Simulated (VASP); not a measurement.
# MnF2 (P4_2/mnm) in VASP: single point with PBE+U

Aim: the single point of MnF2 with PBE+U.

All numbers are computed with VASP 6.6.1; they aren't measurements. Logs are shortened: lines on timing, memory, paths and dates and some standing lists are left out, and cuts for length are marked.

### 1 The cell of the first run

Symmetry: P4_2/mnm, No. 136, tetragonal system. Conventional cell: a = 4.984 Å, b = 4.984 Å, c = 3.365 Å, α = 90.00°, β = 90.00°, γ = 90.00°. Mn (site symmetry mmm) has 6 F at 2.15 to 2.17 Å within 2.8 Å. Within 2.8 Å of F (site symmetry m2m) lie 3 Mn at 2.15 to 2.17 Å and 1 F at 2.74 Å.

### 2 Single point, PBE+U, collinear spin, antiferromagnetic start

File INCAR:

```
SYSTEM = MnF2
  PREC = Accurate
  ENCUT = 700
  EDIFF = 1E-6
  ISMEAR = 0
  SIGMA = 0.05
  LREAL = .False.
  LASPH = .True.
  NELM = 200
  ALGO = Normal
  ISIF = 2
  LWAVE = .False.
  LCHARG = .False.
  ISPIN = 2
  MAGMOM = 5 -5 0 0 0 0
  LORBIT = 11
  LMAXMIX = 4
  LDAU = .True.
  LDAUTYPE = 2
  LDAUL = 2 -1
  LDAUU = 3.9 0
  LDAUJ = 0 0
  LDAUPRINT = 1
  GGA = PE
  NBANDS = 42
  GGA_COMPAT = .False.
```

File KPOINTS:

```
Automatic mesh
0
Gamma
  3 3 4
  0 0 0
```

File POSCAR:

```
MnF2
1.0
    4.9840532637      0.0000000000      0.0000000000
    0.0000000000      4.9840532637      0.0000000000
    0.0000000000      0.0000000000      3.3653698065
Mn F
2 4
Direct
    0.0000000000      0.0000000000      0.0000000000
    0.5000000000      0.5000000000      0.5000000000
    0.3053591859      0.3053591859      0.0000000000
    0.1946408141      0.8053591859      0.5000000000
    0.6946408141      0.6946408141      0.0000000000
    0.8053591859      0.1946408141      0.5000000000
```

Potentials or basis: VASP PAW PBE potentials, release 64 (Mn_sv, F).

Started as:

```
> cat potpaw_PBE.64/Mn_sv/POTCAR potpaw_PBE.64/F/POTCAR > POTCAR
> mpirun -np 1 vasp_std > vasp.out
```

OUTCAR:

```text
SYSTEM = MnF2
   PREC = Accurate
   ENCUT = 700
   EDIFF = 1E-6
   ISMEAR = 0
   LREAL = .False.
   LASPH = .True.
   NELM = 200
   ISIF = 2
   ISPIN = 2
   LORBIT = 11
   GGA = PE

 ion  position               nearest neighbor table
   1  0.000  0.000  0.000-   3 2.15   5 2.15   4 2.17   6 2.17   4 2.17   6 2.17
   2  0.500  0.500  0.500-   4 2.15   6 2.15   5 2.17   3 2.17   3 2.17   5 2.17
   3  0.305  0.305  0.000-   1 2.15   2 2.17   2 2.17
   4  0.195  0.805  0.500-   2 2.15   1 2.17   1 2.17
   5  0.695  0.695  0.000-   1 2.15   2 2.17   2 2.17
   6  0.805  0.195  0.500-   2 2.15   1 2.17   1 2.17

  LATTYP: Found a simple tetragonal cell.
 ALAT       =     4.9840532637
 C/A-ratio  =     0.6752274963

  Lattice vectors:

 A1 = (   4.9840532637,   0.0000000000,   0.0000000000)
 A2 = (   0.0000000000,   4.9840532637,   0.0000000000)
 A3 = (   0.0000000000,   0.0000000000,   3.3653698065)

Analysis of symmetry for initial positions (statically):
=====================================================================
 Subroutine PRICEL returns:
 Original cell was already a primitive cell.

 Routine SETGRP: Setting up the symmetry group for a
 simple tetragonal supercell.

 Subroutine GETGRP returns: Found 16 space group operations
 (whereof  8 operations were pure point group operations)
 out of a pool of 16 trial point group operations.

The static configuration has the point symmetry D_2h.
 The point group associated with its full space group is D_4h.

Analysis of symmetry for dynamics (positions and initial velocities):
=====================================================================
 Subroutine PRICEL returns:
 Original cell was already a primitive cell.

 Routine SETGRP: Setting up the symmetry group for a
 simple tetragonal supercell.

 Subroutine GETGRP returns: Found 16 space group operations
 (whereof  8 operations were pure point group operations)
 out of a pool of 16 trial point group operations.

The dynamic configuration has the point symmetry D_2h.
 The point group associated with its full space group is D_4h.

Analysis of structural, dynamic, and magnetic symmetry:
=====================================================================
 Subroutine PRICEL returns:
 Original cell was already a primitive cell.

 Routine SETGRP: Setting up the symmetry group for a
 simple tetragonal supercell.

 Subroutine GETGRP returns: Found 16 space group operations
 (whereof  8 operations were pure point group operations)
 out of a pool of 16 trial point group operations.

The overall configuration has the point symmetry D_2h.
 The point group associated with its full space group is D_4h.

[... 201 lines left out ...]
 number of electron      58.0000024 magnetization       0.0000000

 Free energy of the ion-electron system (eV)
  ---------------------------------------------------
  ext. energy  EPLUGINS =         0.00000000
  ---------------------------------------------------
  free energy    TOTEN  =       -37.66165666 eV

  energy without entropy =      -37.66165666  energy(sigma->0) =      -37.66165666

 E-fermi :   2.2509     XC(G=0):  -9.4446

 val. band max:        1.7452875224   @ k =   0.3333   0.0000   0.0000
 cond. band min:       5.2065086242   @ k =   0.0000   0.0000   0.0000
 fundamental gap:      3.4612211018
 Fermi energy:         2.2508634176

 spin component 1

 k-point     1 :       0.0000    0.0000    0.0000
  band No.  band energies     occupation
      1     -77.6628      1.00000
      2     -72.5133      1.00000
      3     -46.4652      1.00000
      4     -46.4173      1.00000
      5     -46.4092      1.00000
      6     -41.4110      1.00000
[... 385 lines left out ...]
     40      12.8558      0.00000
     41      13.9081      0.00000
 Fermi energy:         2.2508634176

 spin component 2

 k-point     1 :       0.0000    0.0000    0.0000
  band No.  band energies     occupation
      1     -77.6628      1.00000
      2     -72.5133      1.00000
      3     -46.4652      1.00000
      4     -46.4173      1.00000
      5     -46.4092      1.00000
      6     -41.4110      1.00000
[... 385 lines left out ...]
     40      12.9010      0.00000
     41      13.9936      0.00000
 [bands above 41 left out]

------------------------ aborting loop because EDIFF is reached ----------------------------------------

  FORCE on cell =-STRESS in cart. coord.  units (eV):
  Direction    XX          YY          ZZ          XY          YZ          ZX
  --------------------------------------------------------------------------------------
  -------------------------------------------------------------------------------------
  Total       -0.9424513     -0.9424513     -1.1992314     -0.0000000      0.0000000      0.0000000
  in kB      -18.0622303    -18.0622303    -22.9834615     -0.0000000      0.0000000      0.0000000
  external PRESSURE =     -19.7026407 kB  Pullay stress =       0.0000000 kB

 VOLUME and BASIS-vectors are now :
 -----------------------------------------------------------------------------
  energy-cutoff  :      700.00
  volume of cell :       83.60
      direct lattice vectors                 reciprocal lattice vectors
     4.984053264  0.000000000  0.000000000     0.200639910  0.000000000  0.000000000
     0.000000000  4.984053264  0.000000000     0.000000000  0.200639910  0.000000000
     0.000000000  0.000000000  3.365369806     0.000000000  0.000000000  0.297144165

 POSITION                                       TOTAL-FORCE (eV/Angst)
 -----------------------------------------------------------------------------------
      0.00000      0.00000      0.00000        -0.000000      0.000000      0.000000
      2.49203      2.49203      1.68268        -0.000000      0.000000      0.000000
      1.52193      1.52193      0.00000        -0.004968     -0.004968      0.000000
      0.97010      4.01395      1.68268         0.004968     -0.004968      0.000000
      3.46213      3.46213      0.00000         0.004968      0.004968      0.000000
      4.01395      0.97010      1.68268        -0.004968      0.004968      0.000000
 -----------------------------------------------------------------------------------
    total drift:                                0.000000     -0.000000     -0.000000

  FREE ENERGIE OF THE ION-ELECTRON SYSTEM (eV)
  ---------------------------------------------------
  free  energy   TOTEN  =       -37.6616566575 eV

  energy  without entropy=      -37.6616566575  energy(sigma->0) =      -37.66165666

 total charge

# of ion       s       p       d       tot
------------------------------------------
    1        2.082   5.997   4.745  12.825
    2        2.082   5.997   4.745  12.825
    3        1.728   4.369   0.000   6.096
    4        1.728   4.369   0.000   6.096
    5        1.728   4.369   0.000   6.096
    6        1.728   4.369   0.000   6.096
--------------------------------------------------
tot         11.077  29.468   9.490  50.035

 magnetization (x)

# of ion       s       p       d       tot
------------------------------------------
    1        0.013   0.012   4.542   4.567
    2       -0.013  -0.012  -4.542  -4.567
    3       -0.002  -0.016   0.000  -0.018
    4        0.002   0.016   0.000   0.018
    5       -0.002  -0.016   0.000  -0.018
    6        0.002   0.016   0.000   0.018
--------------------------------------------------
tot          0.000   0.000   0.000   0.000
```

OSZICAR:

```text
N       E                     dE             d eps       ncg     rms          rms(c)
DAV:   1     0.107154922505E+04    0.10715E+04   -0.36066E+04  1680   0.281E+03
DAV:   2     0.883072935853E+02   -0.98324E+03   -0.93893E+03  1532   0.675E+02
DAV:   3    -0.296676653314E+02   -0.11797E+03   -0.11495E+03  2014   0.257E+02
DAV:   4    -0.369012577184E+02   -0.72336E+01   -0.71107E+01  2592   0.664E+01
DAV:   5    -0.380868920556E+02   -0.11856E+01   -0.11815E+01  2684   0.177E+01    0.196E+01
DAV:   6    -0.365865705072E+02    0.15003E+01   -0.18274E+01  2216   0.351E+01    0.113E+01
DAV:   7    -0.373986394405E+02   -0.81207E+00   -0.16400E+00  2646   0.134E+01    0.941E+00
DAV:   8    -0.375617341406E+02   -0.16309E+00   -0.34115E-01  2142   0.579E+00    0.462E+00
DAV:   9    -0.376283746819E+02   -0.66641E-01   -0.45908E-02  2374   0.221E+00    0.144E+00
DAV:  10    -0.376603688543E+02   -0.31994E-01   -0.16207E-02  2338   0.140E+00    0.235E-01
DAV:  11    -0.376611856122E+02   -0.81676E-03   -0.19170E-03  2270   0.356E-01    0.125E-01
DAV:  12    -0.376615316649E+02   -0.34605E-03   -0.22075E-04  2540   0.165E-01    0.714E-02
DAV:  13    -0.376616494056E+02   -0.11774E-03   -0.76996E-05  1812   0.735E-02    0.210E-02
DAV:  14    -0.376616530093E+02   -0.36038E-05   -0.46025E-06  2028   0.241E-02    0.767E-03
DAV:  15    -0.376616560860E+02   -0.30766E-05   -0.18333E-06  1652   0.105E-02    0.526E-03
DAV:  16    -0.376616566575E+02   -0.57154E-06   -0.23665E-07  1402   0.489E-03
   1 F= -.37661657E+02 E0= -.37661657E+02  d E =-.145592E-46  mag=     0.0000
```

stdout:

```text
POSCAR found type information on POSCAR MnF
 POSCAR found :  2 types and       6 ions
 scaLAPACK will be used
 LDA part: xc-table for (Slater+PW92), standard interpolation
 POSCAR, INCAR and KPOINTS ok, starting setup
 FFT: planning ... GRIDC
 FFT: planning ... GRID_SOFT
 FFT: planning ... GRID
 WAVECAR not read
 entering main loop
```

Wall time 86 s (1 thread of Intel Xeon Platinum 8488C (Sapphire Rapids), shared host); peak memory 0.32 GiB.

What came out:

```
Free energy                                           : -37.6617 eV
Pressure                                              : -2.0 GPa
Largest force                                         : 0.007 eV/Å
Band gap on the k mesh                                : 3.46 eV (least direct gap 3.49 eV)
Net moment                                            : 0.00 μB per cell
Site moments                                          : Mn +4.57, -4.57; F -0.02, +0.02 (each value once) μB
Valence electrons inside the program's atomic spheres : Mn 12.82; F 6.10
```

Forces in eV/Å, atoms in the order of the input:
```
Mn   0.000  0.000  0.000
Mn   0.000  0.000  0.000
F   -0.005 -0.005  0.000
F    0.005 -0.005  0.000
F    0.005  0.005  0.000
F   -0.005  0.005  0.000
```

Stress tensor (GPa, compression positive):
```
-1.81  0.00  0.00
 0.00 -1.81  0.00
 0.00  0.00 -2.30
```

Levels at points of the mesh, in eV from the valence-band top:
Spin up:
| k point | band 26 | band 27 | band 28 | band 29 | band 30 | band 31 | band 32 | band 33 |
| --- | --- | --- | --- | --- | --- | --- | --- | --- |
| (0.00, 0.00, 0.00) | -1.60 | -1.35 | -0.45 | -0.02 | 3.46 | 5.43 | 5.98 | 6.05 |
| (0.00, 0.00, 0.50) | -1.46 | -1.10 | -0.66 | -0.44 | 5.74 | 5.75 | 5.86 | 6.52 |
Spin down:
```tsv
k point	band 26	band 27	band 28	band 29	band 30	band 31	band 32	band 33
(0.00, 0.00, 0.00)	-1.60	-1.35	-0.45	-0.02	3.46	5.43	5.98	6.05
(0.00, 0.00, 0.50)	-1.46	-1.10	-0.66	-0.44	5.74	5.75	5.86	6.52
```

Eigenvalues of the final occupation matrices:
| site | spin | trace | eigenvalues |
| --- | --- | --- | --- |
| site 1 d | 1 | 4.66 | 0.92 0.92 0.92 0.95 0.95 |
| site 1 d | 2 | 0.10 | 0.01 0.01 0.01 0.04 0.04 |
| site 2 d | 1 | 0.10 | 0.01 0.01 0.01 0.04 0.04 |
| site 2 d | 2 | 4.66 | 0.92 0.92 0.92 0.95 0.95 |

Caveat: the k points lie up to 0.47 Å⁻¹ apart. A k mesh can miss the band edges.
